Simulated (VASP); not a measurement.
# ScInSbP3 (P-6m2) in VASP: single point with PBE

Aim: the single point of ScInSbP3 with PBE.

All numbers are computed with VASP 6.6.1; they aren't measurements. Logs are shortened: lines on timing, memory, paths and dates and some standing lists are left out, and cuts for length are marked.

**1. The cell of the first run**

Symmetry: P-6m2, No. 187, hexagonal system. The conventional cell has a = 5.377 Å, b = 5.377 Å, c = 6.419 Å, α = 90.00°, β = 90.00°, γ = 120.00°. Within 3.6 Å of Sc (site symmetry -6m2) lie 6 P at 2.70 Å. In (site symmetry -6m2) has 3 Sb at 3.10 Å and 6 P at 3.67 Å within 4.1 Å. Sb (site symmetry -6m2) has 3 In at 3.10 Å and 6 P at 3.47 Å within 4.1 Å. Within 3.1 Å of P (site symmetry mm2) lie 4 P at 2.29 to 3.09 Å and 2 Sc at 2.70 Å.

The cell was generated, and may not be a known phase.

**2. Single point, PBE**

INCAR

```
SYSTEM = ScInSbP3
ALGO     = Normal         ! electronic algorithm
EDIFF    = 1E-6           ! SCF threshold, eV
ENCUT    = 500            ! plane-wave cutoff, eV
GGA      = PE             ! functional
GGA_COMPAT= .False.      
ISIF     = 2              ! what is computed and relaxed
ISMEAR   = 0              ! smearing method
LASPH    = .True.         ! aspherical terms in the spheres
LCHARG   = .False.        ! write CHGCAR
LREAL    = .False.        ! projectors in reciprocal space
LWAVE    = .False.        ! write WAVECAR
NBANDS   = 36             ! bands
NELM     = 120            ! most SCF steps
PREC     = Accurate       ! precision mode
SIGMA    = 0.1            ! smearing width, eV
```

KPOINTS

```
k-points
0
Gamma
  6 6 4
  0 0 0
```

POSCAR

```
ScInSbP3
1.0
    5.3774526600      0.0000000000      0.0000000000
   -2.6887263300      4.6570106100      0.0000000000
    0.0000000000      0.0000000000      6.4187000300
Sc In Sb P
1 1 1 3
Direct
    0.6666666700      0.3333333300      0.0000000000
    0.3333333300      0.6666666700      0.5000000000
    0.0000000000      0.0000000000      0.5000000000
    0.1418073500      0.8581926500      0.0000000000
    0.1418073500      0.2836147000      0.0000000000
    0.7163853000      0.8581926500      0.0000000000
```

Potentials or basis: VASP PAW PBE potentials, release 64 (Sc_sv, In_d, Sb_d_GW, P).

Launch:

```bash
$ cat potpaw_PBE.64/Sc_sv/POTCAR potpaw_PBE.64/In_d/POTCAR potpaw_PBE.64/Sb_d_GW/POTCAR potpaw_PBE.64/P/POTCAR > POTCAR
$ mpirun -np 1 vasp_std > vasp.out
```

OUTCAR:

```text
SYSTEM = ScInSbP3
   EDIFF = 1E-6
   ENCUT = 500
   GGA = PE
   ISIF = 2
   ISMEAR = 0
   LASPH = .True.
   LREAL = .False.
   NELM = 120
   PREC = Accurate

 ion  position               nearest neighbor table
   1  0.667  0.333  0.000-   6 2.70   5 2.70   4 2.70   4 2.70   6 2.70   5 2.70
   2  0.333  0.667  0.500-   3 3.10   3 3.10   3 3.10
   3  0.000  0.000  0.500-   2 3.10   2 3.10   2 3.10
   4  0.142  0.858  0.000-   5 2.29   6 2.29   1 2.70   1 2.70
   5  0.142  0.284  0.000-   4 2.29   6 2.29   1 2.70   1 2.70
   6  0.716  0.858  0.000-   5 2.29   4 2.29   1 2.70   1 2.70

  LATTYP: Found a hexagonal cell.
 ALAT       =     5.3774526600
 C/A-ratio  =     1.1936320849

  Lattice vectors:

 A1 = (   5.3774526600,   0.0000000000,   0.0000000000)
 A2 = (  -2.6887263300,   4.6570106100,   0.0000000000)
 A3 = (   0.0000000000,   0.0000000000,   6.4187000300)

Analysis of symmetry for initial positions (statically):
=====================================================================
 Subroutine PRICEL returns:
 Original cell was already a primitive cell.

 Routine SETGRP: Setting up the symmetry group for a
 hexagonal supercell.

 Subroutine GETGRP returns: Found 12 space group operations
 (whereof 12 operations were pure point group operations)
 out of a pool of 24 trial point group operations.

The static configuration has the point symmetry D_3h.

Analysis of symmetry for dynamics (positions and initial velocities):
=====================================================================
 Subroutine PRICEL returns:
 Original cell was already a primitive cell.

 Routine SETGRP: Setting up the symmetry group for a
 hexagonal supercell.

 Subroutine GETGRP returns: Found 12 space group operations
 (whereof 12 operations were pure point group operations)
 out of a pool of 24 trial point group operations.

The dynamic configuration has the point symmetry D_3h.

 Subroutine INISYM returns: Found 12 space group operations
 (whereof 12 operations are pure point group operations),
 and found     1 'primitive' translations

----------------------------------------------------------------------------------------

                                     Primitive cell

  volume of cell :     160.7426

  direct lattice vectors                    reciprocal lattice vectors
     5.377452660  0.000000000  0.000000000     0.185961656  0.107365012  0.000000000
    -2.688726330  4.657010610  0.000000000     0.000000000  0.214730024  0.000000000
     0.000000000  0.000000000  6.418700030     0.000000000  0.000000000  0.155794786

  length of vectors
     5.377452660  5.377452659  6.418700030     0.214730024  0.214730024  0.155794786

  position of ions in fractional coordinates (direct lattice)
     0.666666670  0.333333330  0.000000000
     0.333333330  0.666666670  0.500000000
     0.000000000  0.000000000  0.500000000
     0.141807350  0.858192650  0.000000000
     0.141807350  0.283614700  0.000000000
     0.716385300  0.858192650  0.000000000

  ion indices of the primitive-cell ions
   primitive index   ion index
                 1           1
                 2           2
                 3           3
                 4           4
                 5           5
                 6           6

----------------------------------------------------------------------------------------

 KPOINTS: k-points

Automatic generation of k-mesh.
 Grid dimensions read from file:
 generate k-points for:    6    6    4

 Generating k-lattice:

  Cartesian coordinates                     Fractional coordinates (reciprocal lattice)
     0.030993609  0.017894169  0.000000000     0.166666667 -0.000000000  0.000000000
     0.000000000  0.035788337  0.000000000     0.000000000  0.166666667  0.000000000
     0.000000000  0.000000000  0.038948697     0.000000000  0.000000000  0.250000000

  Length of vectors
     0.035788337  0.035788337  0.038948697

  Shift w.r.t. Gamma in fractional coordinates (k-lattice)
     0.000000000  0.000000000  0.000000000

 Subroutine IBZKPT returns following result:
 ===========================================

 Found     21 irreducible k-points:

 Following reciprocal coordinates:
            Coordinates               Weight
  0.000000  0.000000  0.000000      1.000000
  0.166667 -0.000000  0.000000      6.000000
  0.333333  0.000000  0.000000      6.000000
  0.500000 -0.000000  0.000000      3.000000
  0.166667  0.166667  0.000000      6.000000
  0.333333  0.166667  0.000000     12.000000
[... 13 lines left out ...]
  0.333333  0.166667  0.500000     12.000000
  0.333333  0.333333  0.500000      2.000000
   k-points           NKPTS =     21   k-points in BZ     NKDIM =     21   number of bands    NBANDS=     36
   number of dos      NEDOS =    301   number of ions     NIONS =      6
   total plane-waves  NPLWV =  76800
   dimension x,y,z NGX =    40 NGY =   40 NGZ =   48
   dimension x,y,z NGXF=    80 NGYF=   80 NGZF=   96
   ions per type =               1   1   1   3
   NGX,Y,Z   is equivalent  to a cutoff of  12.37, 12.37, 12.43 a.u.
   NGXF,Y,Z  is equivalent  to a cutoff of  24.73, 24.73, 24.86 a.u.
 SYSTEM =  ScInSbP3
   PREC   = accura    normal or accurate (medium, high low for compatibility)
   ISTART =      0    job   : 0-new  1-cont  2-samecut
   ICHARG =      2    charge: 1-file 2-atom 10-const
   ISPIN  =      1    spin polarized calculation?
   LNONCOLLINEAR =      F non collinear calculations
   LSORBIT =      F    spin-orbit coupling
   LASPH  =      T    aspherical Exc in radial PAW
   ENCUT  =  500.0 eV  36.75 Ry    6.06 a.u.   9.80  9.80 11.70*2*pi/ulx,y,z
   NELM   =    120;   NELMIN=  2; NELMDL= -5     # of ELM steps
   EDIFF  = 0.1E-05   stopping-criterion for ELM
   LREAL  =      F    real-space projection
   EDIFFG = 0.1E-04   stopping-criterion for IOM
   NSW    =      0    number of steps for IOM
   IBRION =     -1    ionic relax: 0-MD 1-quasi-New 2-CG
   NFREE  =      0    steps in history (QN), initial steepest desc. (CG)
   ISIF   =      2    stress and relaxation
   ISYM   =      2    0-nonsym 1-usesym 2-fastsym
   POTIM  = 0.5000    time-step for ionic-motion
   TEBEG  =    0.0;   TEEND  =   0.0 temperature during run
   PSTRESS=    0.0 pullay stress
   NELECT =      54.0000    total number of electrons
   NUPDOWN=      -1.0000    fix difference up-down
   EMIN   =  10.00;   EMAX   =-10.00  energy-range for DOS
   EFERMI =   0.00;   METHOD = LEGACY
   ISMEAR =     0;   SIGMA  =   0.10  broadening in eV -4-tet -1-fermi 0-gaus
   EFERMI_NEDOS =   21; number of points for ismear=-14 and -15
   IALGO  =     38    algorithm
   IMIX   =      4    mixing-type and parameters
     AMIX     =   0.40;   BMIX     =  1.00
     AMIX_MAG =   1.60;   BMIX_MAG =  1.00
  volume/ion in A,a.u.               =      26.79       180.79
  Fermi-wavevector in a.u.,A,eV,Ry     =   1.138053  2.150608 17.621782  1.295164
  Thomas-Fermi vector in A             =   2.274758
   LORBIT       =      0    0 simple, 1 ext, 2 COOP (PROOUT), +10 PAW based schemes
   GGA     = PE    functional components
   LHFCALC =     F    Hartree Fock is set to
   AEXX    =    0.0000 exact exchange contribution
   IVDW    =     0    specifies the selected vdW correction
   LEPSILON=     F    determine dielectric tensor
   LRPA    =     F    only Hartree local field effects (RPA)
 non-spin polarized calculation
 Gauss-broadening in eV      SIGMA  =   0.10
  energy-cutoff  :      500.00
  volume of cell :      160.74
 maximum number of plane-waves:      4104
 NGX is ok and might be reduce to    40

 number of electron      54.0000001 magnetization

 Free energy of the ion-electron system (eV)
  ---------------------------------------------------
  ext. energy  EPLUGINS =         0.00000000
  ---------------------------------------------------
  free energy    TOTEN  =       -28.36934837 eV

  energy without entropy =      -28.34274660  energy(sigma->0) =      -28.35604748

 E-fermi :   4.6427     XC(G=0):  -9.1568

 val. band max:        4.6373922745   @ k =   0.3333   0.0000   0.2500
 cond. band min:       4.6884195474   @ k =   0.1667   0.1667   0.0000
 fundamental gap:      0.0510272729
 Fermi energy:         4.6426622813

 k-point     1 :       0.0000    0.0000    0.0000
  band No.  band energies     occupation
      1     -45.5659      2.00000
      2     -24.7165      2.00000
      3     -24.6933      2.00000
      4     -24.6933      2.00000
      5     -24.6452      2.00000
      6     -24.6452      2.00000
[... 28 lines left out ...]
     35       6.6466      0.00000
     36       7.1591      0.00000

 k-point     2 :       0.1667   -0.0000    0.0000
  band No.  band energies     occupation
      1     -45.5658      2.00000
      2     -24.7164      2.00000
      3     -24.6933      2.00000
      4     -24.6933      2.00000
      5     -24.6453      2.00000
      6     -24.6452      2.00000
[... 28 lines left out ...]
     35       7.2444      0.00000
     36       7.6497      0.00000

 k-point     3 :       0.3333    0.0000    0.0000
  band No.  band energies     occupation
      1     -45.5658      2.00000
      2     -24.7163      2.00000
      3     -24.6934      2.00000
      4     -24.6933      2.00000
      5     -24.6454      2.00000
      6     -24.6452      2.00000
[... 28 lines left out ...]
     35       7.8596      0.00000
     36       8.3640      0.00000
[... 625 lines left out ...]
 k-point    20 :       0.3333    0.1667    0.5000
  band No.  band energies     occupation
      1     -45.5658      2.00000
      2     -24.7162      2.00000
      3     -24.6934      2.00000
      4     -24.6934      2.00000
      5     -24.6454      2.00000
      6     -24.6452      2.00000
[... 28 lines left out ...]
     35       7.3116      0.00000
     36       7.4817      0.00000

 k-point    21 :       0.3333    0.3333    0.5000
  band No.  band energies     occupation
      1     -45.5658      2.00000
      2     -24.7162      2.00000
      3     -24.6934      2.00000
      4     -24.6934      2.00000
      5     -24.6453      2.00000
      6     -24.6453      2.00000
[... 28 lines left out ...]
     35       6.9383      0.00000
     36       7.7460      0.00000

------------------------ aborting loop because EDIFF is reached ----------------------------------------

  FORCE on cell =-STRESS in cart. coord.  units (eV):
  Direction    XX          YY          ZZ          XY          YZ          ZX
  --------------------------------------------------------------------------------------
  -------------------------------------------------------------------------------------
  Total       -2.5676594     -2.5676594     -3.6953227      0.0000000     -0.0000000      0.0000000
  in kB      -25.5927579    -25.5927579    -36.8325718      0.0000000     -0.0000000      0.0000000
  external PRESSURE =     -29.3393625 kB  Pullay stress =       0.0000000 kB

 VOLUME and BASIS-vectors are now :
 -----------------------------------------------------------------------------
  energy-cutoff  :      500.00
  volume of cell :      160.74
      direct lattice vectors                 reciprocal lattice vectors
     5.377452660  0.000000000  0.000000000     0.185961656  0.107365012  0.000000000
    -2.688726330  4.657010610  0.000000000     0.000000000  0.214730024  0.000000000
     0.000000000  0.000000000  6.418700030     0.000000000  0.000000000  0.155794786

 POSITION                                       TOTAL-FORCE (eV/Angst)
 -----------------------------------------------------------------------------------
      2.68873      1.55234      0.00000         0.000000      0.000000     -0.000000
     -0.00000      3.10467      3.20935         0.000000      0.000000     -0.000000
      0.00000      0.00000      3.20935         0.000000     -0.000000     -0.000000
     -1.54488      3.99661      0.00000         0.435160     -0.251240      0.000000
      0.00000      1.32080      0.00000         0.000000      0.502479      0.000000
      1.54488      3.99661      0.00000        -0.435160     -0.251240      0.000000
 -----------------------------------------------------------------------------------
    total drift:                               -0.000019      0.000011     -0.000000

  FREE ENERGIE OF THE ION-ELECTRON SYSTEM (eV)
  ---------------------------------------------------
  free  energy   TOTEN  =       -28.3693483691 eV

  energy  without entropy=      -28.3427466000  energy(sigma->0) =      -28.35604748
```

It took 75 s on 1 thread of Intel Xeon 6975P-C (Granite Rapids), shared host; peak memory 0.36 GiB.

Results:

- Free energy: -28.3693 eV
- Pressure: -2.9 GPa
- Largest force: 0.502 eV/Å
- Band gap on the k mesh: zero (bands 27 and 28 overlap by 0.92 eV)

Forces on the atoms (eV/Å):
```
Sc   0.000  0.000  0.000
In   0.000  0.000  0.000
Sb   0.000  0.000  0.000
P    0.435 -0.251  0.000
P    0.000  0.502  0.000
P   -0.435 -0.251  0.000
```

Stress tensor (GPa, compression positive):
```
-2.56  0.00  0.00
 0.00 -2.56  0.00
 0.00  0.00 -3.68
```

Levels at points of the mesh, in eV from the Fermi level:
```
           k point  band 24  band 25  band 26  band 27  band 28  band 29  band 30  band 31
(0.00, 0.00, 0.00)    -1.39    -1.39    -0.36    -0.36     0.76     0.76     1.07     1.31
(0.50, 0.00, 0.00)    -2.44    -2.03    -1.09    -0.61    -0.44     0.48     1.31     1.70
(0.00, 0.00, 0.50)    -2.15    -2.15    -1.70     0.40     0.40     0.98     0.98     1.44
(0.50, 0.00, 0.50)    -2.64    -1.01    -0.88    -0.61    -0.38     0.19     0.38     0.90
```

Caveat: spin-orbit coupling is left out, which moves the levels of the heavy elements; this functional lacks dispersion, which binds layers or chains, so the pressure and a relaxed spacing across them are unreliable.

The gap in the log of VASP goes by the Fermi energy; the results here count the filled bands.